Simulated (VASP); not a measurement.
# Bi2Se3 (R-3m) in VASP: further runs, part 3 of 3

VASP 6.6.1. Earlier steps stand in the parts before.

## (6) Single point, PBE (strain +0.050 along x and y, +0.000 along z)

Contents of INCAR:

```
SYSTEM = Bi2Se3
PREC = Accurate
ENCUT = 520
EDIFF = 1E-6
ISMEAR = 0
SIGMA = 0.05
LREAL = .FALSE.
LASPH = .TRUE.
NELM = 100
ALGO = Normal
ISIF = 2
LWAVE = .FALSE.
LCHARG = .TRUE.
GGA = PE
LELF = .TRUE.
LVHAR = .TRUE.
NBANDS = 32
```

Contents of KPOINTS:

```
regular mesh
0
G
  6 6 6
  0 0 0
```

Contents of POSCAR:

```
Bi2Se3
1.0
    2.1983393135      1.2692117945     10.4340296434
   -2.1983393135      1.2692117945     10.4340296434
    0.0000000000     -2.5384235889     10.4340296434
Bi Se
2 3
Direct
    0.3955941725      0.3955941725      0.3955941725
    0.6044058275      0.6044058275      0.6044058275
    0.0000000000      0.0000000000      0.0000000000
    0.2210304535      0.2210304535      0.2210304535
    0.7789695465      0.7789695465      0.7789695465
```

Potentials or basis: VASP PAW PBE potentials, release 64 (Bi_d, Se).

Run with:

```sh
$ cat potpaw_PBE.64/Bi_d/POTCAR potpaw_PBE.64/Se/POTCAR > POTCAR
$ mpirun -np 1 vasp_std > vasp.out
```

OUTCAR:

```text
SYSTEM = Bi2Se3
   PREC = Accurate
   ENCUT = 520
   EDIFF = 1E-6
   ISMEAR = 0
   LREAL = .FALSE.
   LASPH = .TRUE.
   NELM = 100
   ISIF = 2
   GGA = PE

 ion  position               nearest neighbor table
   1  0.396  0.396  0.396-   5 2.98   5 2.98   5 2.98   3 3.20   3 3.20   3 3.20
   2  0.604  0.604  0.604-   4 2.98   4 2.98   4 2.98   3 3.20   3 3.20   3 3.20
   3  0.000  0.000  0.000-   2 3.20   2 3.20   1 3.20   1 3.20   2 3.20   1 3.20
   4  0.221  0.221  0.221-   2 2.98   2 2.98   2 2.98
   5  0.779  0.779  0.779-   1 2.98   1 2.98   1 2.98
[... 1045 lines left out ...]
  -------------------------------------------------------------------------------------
  Total       -5.2288624     -5.2288624     -3.1548302      0.0000000     -0.0000000      0.0000000
  in kB      -47.9607159    -47.9607159    -28.9370619      0.0000000     -0.0000000      0.0000000
  external PRESSURE =     -41.6194979 kB  Pullay stress =       0.0000000 kB

 VOLUME and BASIS-vectors are now :
 -----------------------------------------------------------------------------
  energy-cutoff  :      520.00
  volume of cell :      174.68
      direct lattice vectors                 reciprocal lattice vectors
     2.198339314  1.269211795 10.434029643     0.227444415  0.131315094  0.031946750
    -2.198339314  1.269211795 10.434029643    -0.227444415  0.131315094  0.031946750
     0.000000000 -2.538423589 10.434029643     0.000000000 -0.262630189  0.031946750

 POSITION                                       TOTAL-FORCE (eV/Angst)
 -----------------------------------------------------------------------------------
      0.00000      0.00000     12.38292         0.000000      0.000000      0.230126
      0.00000      0.00000     18.91916         0.000000     -0.000000     -0.230126
      0.00000      0.00000      0.00000         0.000000      0.000000      0.000000
      0.00000      0.00000      6.91871         0.000000      0.000000      0.537179
      0.00000      0.00000     24.38337         0.000000     -0.000000     -0.537179
 -----------------------------------------------------------------------------------
    total drift:                                0.000000     -0.000000      0.000000

  FREE ENERGIE OF THE ION-ELECTRON SYSTEM (eV)
  ---------------------------------------------------
  free  energy   TOTEN  =       -19.9749978942 eV

  energy  without entropy=      -19.9749978942  energy(sigma->0) =      -19.97499789
```

OSZICAR:

```text
N       E                     dE             d eps       ncg     rms          rms(c)
DAV:   1     0.450187253051E+03    0.45019E+03   -0.22480E+04  2048   0.147E+03
DAV:   2     0.308079233899E+02   -0.41938E+03   -0.40324E+03  2168   0.379E+02
DAV:   3    -0.189488855418E+02   -0.49757E+02   -0.47606E+02  2712   0.143E+02
DAV:   4    -0.209793785063E+02   -0.20305E+01   -0.20223E+01  2208   0.307E+01
DAV:   5    -0.210526840688E+02   -0.73306E-01   -0.73296E-01  2936   0.600E+00    0.495E+00
DAV:   6    -0.199477972059E+02    0.11049E+01   -0.15220E+00  2720   0.820E+00    0.275E+00
DAV:   7    -0.199654124357E+02   -0.17615E-01   -0.39114E-01  2280   0.272E+00    0.159E+00
DAV:   8    -0.199727020307E+02   -0.72896E-02   -0.50199E-02  2480   0.123E+00    0.529E-01
DAV:   9    -0.199744978943E+02   -0.17959E-02   -0.33799E-03  2816   0.458E-01    0.144E-01
DAV:  10    -0.199748561230E+02   -0.35823E-03   -0.88043E-04  2504   0.167E-01    0.725E-02
DAV:  11    -0.199749585340E+02   -0.10241E-03   -0.19427E-04  2320   0.862E-02    0.313E-02
DAV:  12    -0.199749969174E+02   -0.38383E-04   -0.65006E-05  2216   0.435E-02    0.830E-03
DAV:  13    -0.199749978942E+02   -0.97685E-06   -0.48179E-06  2264   0.156E-02
   1 F= -.19974998E+02 E0= -.19974998E+02  d E =-.122657E-11
```

stdout:

```text
POSCAR found type information on POSCAR BiSe
 POSCAR found :  2 types and       5 ions
 scaLAPACK will be used
 LDA part: xc-table for (Slater+PW92), standard interpolation
 POSCAR, INCAR and KPOINTS ok, starting setup
 FFT: planning ... GRIDC
 FFT: planning ... GRID_SOFT
 FFT: planning ... GRID
 WAVECAR not read
 entering main loop
```

Wall time 10 min (1 thread of AMD EPYC 9R45 (Zen 5), shared host); peak memory 0.92 GiB.

Results:

| Property | Result |
| --- | --- |
| Free energy | -19.9750 eV |
| Pressure | -4.2 GPa |
| Largest force | 0.537 eV/Å |
| Band gap on the k mesh | 0.50 eV |

Forces on the atoms (eV/Å):
```
Bi   0.000  0.000  0.230
Bi   0.000  0.000 -0.230
Se   0.000  0.000  0.000
Se   0.000  0.000  0.537
Se   0.000  0.000 -0.537
```

Stress tensor (GPa, compression positive):
```
-4.80  0.00  0.00
 0.00 -4.80  0.00
 0.00  0.00 -2.89
```

Caveat: the cell differs from its parent crystal (strain +0.050 along x and y, +0.000 along z); the cell stands under tension; spin-orbit coupling is left out, which moves the levels of the heavy elements.

## (7) Single point, PBE (strain +0.025 along x and y, +0.050 along z)

Contents of INCAR:

```
SYSTEM = Bi2Se3
PREC = Accurate ; ENCUT = 520
EDIFF = 1E-6 ; ISMEAR = 0
SIGMA = 0.05 ; LREAL = .FALSE.
LASPH = .TRUE. ; NELM = 100
ALGO = Normal ; ISIF = 2
LWAVE = .FALSE. ; LCHARG = .FALSE.
GGA = PE ; NBANDS = 32
```

Contents of KPOINTS:

```
Automatic mesh
0
G
  6 6 6
  0 0 0
```

Edit POSCAR of step 6 so:

```diff
@@ -2,5 +2,5 @@
 1.0
-    2.1983393135      1.2692117945     10.4340296434
-   -2.1983393135      1.2692117945     10.4340296434
-    0.0000000000     -2.5384235889     10.4340296434
+    2.1459979013      1.2389924660     10.9557311256
+   -2.1459979013      1.2389924660     10.9557311256
+    0.0000000000     -2.4779849320     10.9557311256
 Bi Se
```

Run with:

```sh
$ cat potpaw_PBE.64/Bi_d/POTCAR potpaw_PBE.64/Se/POTCAR > POTCAR
$ mpirun -np 1 vasp_std > vasp.out
```

Wall time 15 min (1 thread of AMD EPYC 9R45 (Zen 5), shared host); peak memory 1.1 GiB.

Results (log left out):

| Property | Result |
| --- | --- |
| Free energy | -20.0074 eV |
| Pressure | -4.1 GPa |
| Largest force | 0.758 eV/Å |
| Band gap on the k mesh | 0.77 eV (least direct gap 0.79 eV) |

Forces on the atoms (eV/Å):
```
Bi   0.000  0.000  0.220
Bi   0.000  0.000 -0.220
Se   0.000  0.000  0.000
Se   0.000  0.000  0.758
Se   0.000  0.000 -0.758
```

Stress tensor (GPa, compression positive):
```
-3.85  0.00  0.00
 0.00 -3.85  0.00
 0.00  0.00 -4.51
```

Levels at points of the mesh, in eV from the valence-band top:
```csv
k point,band 21,band 22,band 23,band 24,band 25,band 26,band 27,band 28
"(0.00, 0.00, 0.00)",-0.92,-0.46,-0.46,-0.02,0.77,2.00,2.00,2.45
"(0.50, 0.00, 0.00)",-1.80,-1.05,-0.59,-0.40,1.43,2.48,2.82,3.23
"(0.50, 0.50, 0.00)",-1.46,-0.85,-0.73,-0.66,1.66,2.38,2.63,3.15
"(0.50, 0.50, 0.50)",-0.77,-0.48,-0.48,-0.32,0.93,2.06,2.06,2.37
```

Caveat: the cell differs from its parent crystal (strain +0.025 along x and y, +0.050 along z); the cell stands under tension; spin-orbit coupling is left out, which moves the levels of the heavy elements.

## (8) The runs side by side

```csv
cell,gap on the mesh (eV),pressure (GPa),largest force (eV/Å)
"a = 11.232 Å, angles 22.0°, 5 atoms",0.77,-4.1,0.76
"a = 10.992 Å, angles 23.1°, 5 atoms",0.59,-4.9,0.75
"a = 10.485 Å, angles 24.2°, 5 atoms",0.40,-3.4,0.32
"a = 10.978 Å, angles 22.5°, 5 atoms",0.68,-3.3,0.53
"a = 10.738 Å, angles 23.6°, 5 atoms",0.50,-4.2,0.54
```

Alike in all rows: task single point; level PBE; potentials or basis VASP PAW PBE potentials, release 64 (Bi_d, Se); no spin polarisation; k mesh 6 × 6 × 6; cutoff (eV) 520; smearing gaussian 0.05 eV.

Caveats: the cell stands under tension; spin-orbit coupling is left out, which moves the levels of the heavy elements.

Absolute energies hang on the potentials; compare differences alone.
